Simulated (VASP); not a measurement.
# Nd4O (Cmmm) in VASP: a series of runs

Nd4O is run at these levels: PBE; tasks: single point, relaxation of cell and atoms.

Program: VASP 6.6.1. These are calculated values, not measurements. Logs are shortened: lines on timing, memory, paths and dates and some standing lists are left out, and cuts for length are marked.

**1. The cell of the first run**

The structure is orthorhombic, space group Cmmm (No. 65). The conventional cell has a = 7.362 Å, b = 10.571 Å, c = 3.690 Å, α = 90.00°, β = 90.00°, γ = 90.00°. Within 3.7 Å of Nd (site symmetry 2mm) lie 2 O at 2.52 Å and 7 Nd at 3.42 to 3.69 Å. Nd (site symmetry m2m) has 1 O at 2.51 Å within 3.3 Å. Within 3.3 Å of O (site symmetry mmm) lie 6 Nd at 2.51 to 2.52 Å.

The cell was generated, and may not be a known phase.

**2. Single point, PBE**

The input, INCAR:

```
SYSTEM = Nd4O
PREC = Accurate ; ENCUT = 600
EDIFF = 1E-6 ; ISMEAR = 0
SIGMA = 0.1 ; LREAL = .FALSE.
LASPH = .TRUE. ; NELM = 200
ALGO = Normal ; ISIF = 2
LWAVE = .FALSE. ; LCHARG = .FALSE.
GGA = PE ; NBANDS = 33
GGA_COMPAT = .FALSE. ; LMAXMIX = 6
```

The input, KPOINTS:

```
regular mesh
0
G
  4 4 6
  0 0 0
```

The input, POSCAR:

```
Nd4O
1.0
    5.2854170480     -3.6810482261      0.0000000000
    5.2854170480      3.6810482261      0.0000000000
    0.0000000000      0.0000000000      3.6900409046
Nd O
4 1
Direct
    0.7677024570      0.2322975430      0.5000000000
    0.2322975430      0.7677024570      0.5000000000
    0.2369906019      0.2369906019      0.0000000000
    0.7630093981      0.7630093981      0.0000000000
    0.0000000000      0.0000000000      0.0000000000
```

Potentials or basis: VASP PAW PBE potentials, release 64 (Nd_3, O), 4f in core.

Launch:

```console
$ cat potpaw_PBE.64/Nd_3/POTCAR potpaw_PBE.64/O/POTCAR > POTCAR
$ mpirun -np 1 vasp_std > vasp.out
```

OUTCAR:

```text
SYSTEM = Nd4O
   PREC = Accurate
   ENCUT = 600
   EDIFF = 1E-6
   ISMEAR = 0
   LREAL = .FALSE.
   LASPH = .TRUE.
   NELM = 200
   ISIF = 2
   GGA = PE

 ion  position               nearest neighbor table
   1  0.768  0.232  0.500-   5 2.52   5 2.52   2 3.42   3 3.55   3 3.55   4 3.55   4 3.55
   2  0.232  0.768  0.500-   5 2.52   5 2.52   1 3.42   3 3.55   3 3.55   4 3.55   4 3.55
   3  0.237  0.237  0.000-   5 2.51   2 3.55   1 3.55   1 3.55   2 3.55   4 3.69   4 3.69
   4  0.763  0.763  0.000-   5 2.51   2 3.55   1 3.55   1 3.55   2 3.55   3 3.69   3 3.69
   5  0.000  0.000  0.000-   3 2.51   4 2.51   1 2.52   2 2.52   1 2.52   2 2.52

  LATTYP: Found a base centered orthorhombic cell.
 ALAT       =     7.3620964522
 B/A-ratio  =     1.4358456405
 C/A-ratio  =     0.5012214834

  Lattice vectors:

 A1 = (  -5.2854170480,  -3.6810482261,   0.0000000000)
 A2 = (   5.2854170480,  -3.6810482261,   0.0000000000)
 A3 = (   0.0000000000,   0.0000000000,   3.6900409046)

Analysis of symmetry for initial positions (statically):
=====================================================================
 Subroutine PRICEL returns:
 Original cell was already a primitive cell.

 Routine SETGRP: Setting up the symmetry group for a
 base centered orthorhombic supercell.

 Subroutine GETGRP returns: Found  8 space group operations
 (whereof  8 operations were pure point group operations)
 out of a pool of  8 trial point group operations.

The static configuration has the point symmetry D_2h.

Analysis of symmetry for dynamics (positions and initial velocities):
=====================================================================
 Subroutine PRICEL returns:
 Original cell was already a primitive cell.

 Routine SETGRP: Setting up the symmetry group for a
 base centered orthorhombic supercell.

 Subroutine GETGRP returns: Found  8 space group operations
 (whereof  8 operations were pure point group operations)
 out of a pool of  8 trial point group operations.

The dynamic configuration has the point symmetry D_2h.

 Subroutine INISYM returns: Found  8 space group operations
 (whereof  8 operations are pure point group operations),
 and found     1 'primitive' translations

----------------------------------------------------------------------------------------

                                     Primitive cell

  volume of cell :     143.5859

  direct lattice vectors                    reciprocal lattice vectors
     5.285417048 -3.681048226  0.000000000     0.094599914 -0.135830875  0.000000000
     5.285417048  3.681048226  0.000000000     0.094599914  0.135830875  0.000000000
     0.000000000  0.000000000  3.690040905     0.000000000  0.000000000  0.270999706

  length of vectors
     6.440943208  6.440943208  3.690040905     0.165526947  0.165526947  0.270999706

  position of ions in fractional coordinates (direct lattice)
     0.767702457  0.232297543  0.500000000
     0.232297543  0.767702457  0.500000000
     0.236990602  0.236990602  0.000000000
     0.763009398  0.763009398  0.000000000
     0.000000000  0.000000000  0.000000000

  ion indices of the primitive-cell ions
   primitive index   ion index
                 1           1
                 2           2
                 3           3
                 4           4
                 5           5

----------------------------------------------------------------------------------------

 KPOINTS: regular mesh

Automatic generation of k-mesh.
 Grid dimensions read from file:
 generate k-points for:    4    4    6

 Generating k-lattice:

  Cartesian coordinates                     Fractional coordinates (reciprocal lattice)
     0.023649979 -0.033957719  0.000000000     0.250000000  0.000000000  0.000000000
     0.023649979  0.033957719  0.000000000     0.000000000  0.250000000  0.000000000
     0.000000000  0.000000000  0.045166618     0.000000000  0.000000000  0.166666667

  Length of vectors
     0.041381737  0.041381737  0.045166618

  Shift w.r.t. Gamma in fractional coordinates (k-lattice)
     0.000000000  0.000000000  0.000000000

 Subroutine IBZKPT returns following result:
 ===========================================

 Found     28 irreducible k-points:

 Following reciprocal coordinates:
            Coordinates               Weight
  0.000000  0.000000  0.000000      1.000000
  0.250000  0.000000  0.000000      4.000000
  0.500000  0.000000  0.000000      2.000000
  0.250000  0.250000  0.000000      2.000000
  0.500000  0.250000  0.000000      4.000000
 -0.250000  0.250000  0.000000      2.000000
[... 16 lines left out ...]
  0.250000  0.000000  0.500000      4.000000
  0.500000  0.000000  0.500000      2.000000
 [... further k-points ...]
   k-points           NKPTS =     28   k-points in BZ     NKDIM =     28   number of bands    NBANDS=     33
   number of dos      NEDOS =    301   number of ions     NIONS =      5
   total plane-waves  NPLWV =  87480
   dimension x,y,z NGX =    54 NGY =   54 NGZ =   30
   dimension x,y,z NGXF=   108 NGYF=  108 NGZF=   60
   ions per type =               4   1
   NGX,Y,Z   is equivalent  to a cutoff of  13.94, 13.94, 13.52 a.u.
   NGXF,Y,Z  is equivalent  to a cutoff of  27.88, 27.88, 27.03 a.u.
 SYSTEM =  Nd4O
   PREC   = accura    normal or accurate (medium, high low for compatibility)
   ISTART =      0    job   : 0-new  1-cont  2-samecut
   ICHARG =      2    charge: 1-file 2-atom 10-const
   ISPIN  =      1    spin polarized calculation?
   LNONCOLLINEAR =      F non collinear calculations
   LSORBIT =      F    spin-orbit coupling
   LASPH  =      T    aspherical Exc in radial PAW
   ENCUT  =  600.0 eV  44.10 Ry    6.64 a.u.  12.86 12.86  7.37*2*pi/ulx,y,z
   NELM   =    200;   NELMIN=  2; NELMDL= -5     # of ELM steps
   EDIFF  = 0.1E-05   stopping-criterion for ELM
   LREAL  =      F    real-space projection
   EDIFFG = 0.1E-04   stopping-criterion for IOM
   NSW    =      0    number of steps for IOM
   IBRION =     -1    ionic relax: 0-MD 1-quasi-New 2-CG
   NFREE  =      0    steps in history (QN), initial steepest desc. (CG)
   ISIF   =      2    stress and relaxation
   ISYM   =      2    0-nonsym 1-usesym 2-fastsym
   POTIM  = 0.5000    time-step for ionic-motion
   TEBEG  =    0.0;   TEEND  =   0.0 temperature during run
   PSTRESS=    0.0 pullay stress
   NELECT =      50.0000    total number of electrons
   NUPDOWN=      -1.0000    fix difference up-down
   EMIN   =  10.00;   EMAX   =-10.00  energy-range for DOS
   EFERMI =   0.00;   METHOD = LEGACY
   ISMEAR =     0;   SIGMA  =   0.10  broadening in eV -4-tet -1-fermi 0-gaus
   EFERMI_NEDOS =   21; number of points for ismear=-14 and -15
   IALGO  =     38    algorithm
   IMIX   =      4    mixing-type and parameters
     AMIX     =   0.40;   BMIX     =  1.00
     AMIX_MAG =   1.60;   BMIX_MAG =  1.00
  volume/ion in A,a.u.               =      28.72       193.79
  Fermi-wavevector in a.u.,A,eV,Ry     =   1.151757  2.176505 18.048729  1.326544
  Thomas-Fermi vector in A             =   2.288413
   LORBIT       =      0    0 simple, 1 ext, 2 COOP (PROOUT), +10 PAW based schemes
   GGA     = PE    functional components
   LHFCALC =     F    Hartree Fock is set to
   AEXX    =    0.0000 exact exchange contribution
   IVDW    =     0    specifies the selected vdW correction
   LEPSILON=     F    determine dielectric tensor
   LRPA    =     F    only Hartree local field effects (RPA)
 non-spin polarized calculation
 Gauss-broadening in eV      SIGMA  =   0.10
  energy-cutoff  :      600.00
  volume of cell :      143.59
 maximum number of plane-waves:      4816
 NGX is ok and might be reduce to    54
   NGX = 25   NGY = 25   NGZ = 15

 number of electron      49.9999996 magnetization

 Free energy of the ion-electron system (eV)
  ---------------------------------------------------
  ext. energy  EPLUGINS =         0.00000000
  ---------------------------------------------------
  free energy    TOTEN  =       -28.92793808 eV

  energy without entropy =      -28.89831538  energy(sigma->0) =      -28.91312673

 E-fermi :   3.5769     XC(G=0):  -9.8467

 val. band max:        3.5490680198   @ k =   0.2500   0.0000   0.3333
 cond. band min:       3.5823873275   @ k =   0.5000   0.2500   0.3333
 fundamental gap:      0.0333193077
 Fermi energy:         3.5769383903

 k-point     1 :       0.0000    0.0000    0.0000
  band No.  band energies     occupation
      1     -34.3270      2.00000
      2     -34.2051      2.00000
      3     -34.1610      2.00000
      4     -34.1413      2.00000
      5     -17.2011      2.00000
      6     -15.9387      2.00000
[... 25 lines left out ...]
     32       5.9993      0.00000
     33       6.8259      0.00000

 k-point     2 :       0.2500    0.0000    0.0000
  band No.  band energies     occupation
      1     -34.3144      2.00000
      2     -34.2112      2.00000
      3     -34.1673      2.00000
      4     -34.1420      2.00000
      5     -17.1587      2.00000
      6     -15.8813      2.00000
[... 25 lines left out ...]
     32       5.8409      0.00000
     33       6.6979      0.00000

 k-point     3 :       0.5000    0.0000    0.0000
  band No.  band energies     occupation
      1     -34.2978      2.00000
      2     -34.2235      2.00000
      3     -34.1705      2.00000
      4     -34.1437      2.00000
      5     -17.1136      2.00000
      6     -15.8173      2.00000
[... 25 lines left out ...]
     32       5.6353      0.00000
     33       6.1822      0.00000

 k-point     4 :       0.2500    0.2500    0.0000
  band No.  band energies     occupation
      1     -34.3095      2.00000
      2     -34.2053      2.00000
      3     -34.1764      2.00000
      4     -34.1440      2.00000
      5     -17.1546      2.00000
      6     -15.8288      2.00000
[... 673 lines left out ...]
     32       5.6899      0.00000
     33       6.8836      0.00000

 k-point    23 :       0.2500    0.0000    0.5000
  band No.  band energies     occupation
      1     -34.2194      2.00000
      2     -34.1682      2.00000
      3     -34.1566      2.00000
      4     -34.1288      2.00000
      5     -17.2048      2.00000
      6     -15.8348      2.00000
[... 25 lines left out ...]
     32       6.4414      0.00000
     33       7.0288      0.00000

 k-point    24 :       0.5000    0.0000    0.5000
  band No.  band energies     occupation
      1     -34.2151      2.00000
      2     -34.1726      2.00000
      3     -34.1434      2.00000
      4     -34.1420      2.00000
      5     -17.2273      2.00000
      6     -15.8420      2.00000
[... 25 lines left out ...]
     32       6.5885      0.00000
     33       6.8912      0.00000

 [... further k-points ...]

------------------------ aborting loop because EDIFF is reached ----------------------------------------

  FORCE on cell =-STRESS in cart. coord.  units (eV):
  Direction    XX          YY          ZZ          XY          YZ          ZX
  --------------------------------------------------------------------------------------
  -------------------------------------------------------------------------------------
  Total        0.2296518      0.1964740      0.1692702     -0.0000000      0.0000000      0.0000000
  in kB        2.5625274      2.1923193      1.8887706     -0.0000000      0.0000000      0.0000000
  external PRESSURE =       2.2145391 kB  Pullay stress =       0.0000000 kB

 VOLUME and BASIS-vectors are now :
 -----------------------------------------------------------------------------
  energy-cutoff  :      600.00
  volume of cell :      143.59
      direct lattice vectors                 reciprocal lattice vectors
     5.285417048 -3.681048226  0.000000000     0.094599914 -0.135830875  0.000000000
     5.285417048  3.681048226  0.000000000     0.094599914  0.135830875  0.000000000
     0.000000000  0.000000000  3.690040905     0.000000000  0.000000000  0.270999706

 POSITION                                       TOTAL-FORCE (eV/Angst)
 -----------------------------------------------------------------------------------
      5.28542     -1.97085      1.84502         0.000000      0.011324      0.000000
      5.28542      1.97085      1.84502         0.000000     -0.011324     -0.000000
      2.50519      0.00000      0.00000         0.006797      0.000000     -0.000000
      8.06565      0.00000      0.00000        -0.006797      0.000000     -0.000000
      0.00000      0.00000      0.00000         0.000000      0.000000     -0.000000
 -----------------------------------------------------------------------------------
    total drift:                                0.000000      0.000000      0.000000

  FREE ENERGIE OF THE ION-ELECTRON SYSTEM (eV)
  ---------------------------------------------------
  free  energy   TOTEN  =       -28.9279380790 eV

  energy  without entropy=      -28.8983153818  energy(sigma->0) =      -28.91312673
```

Run time: 2.4 min. Hardware: 1 thread of Intel Xeon Platinum 8375C at 2.90GHz (Ice Lake), shared host; peak memory 0.35 GiB.

Results:

* Free energy: -28.9279 eV
* Pressure: 0.2 GPa
* Largest force: 0.011 eV/Å
* Band gap on the k mesh: zero (bands 25 and 26 overlap by 0.69 eV)

Forces in eV/Å, atoms in the order of the input:
```
Nd   0.000  0.011  0.000
Nd   0.000 -0.011  0.000
Nd   0.007  0.000  0.000
Nd  -0.007  0.000  0.000
O    0.000  0.000  0.000
```

Caveat: spin-orbit coupling is left out, which moves the levels of the heavy elements; the 4f electrons are frozen in the core, so they carry no moment and show no levels; the run has no spin polarisation. With open d or f shells a metallic result of PBE can be an artefact of self-interaction; +U or a hybrid may open a gap.

[end of part 1 of 3]

The gap in the log of VASP goes by the Fermi energy; the results here count the filled bands.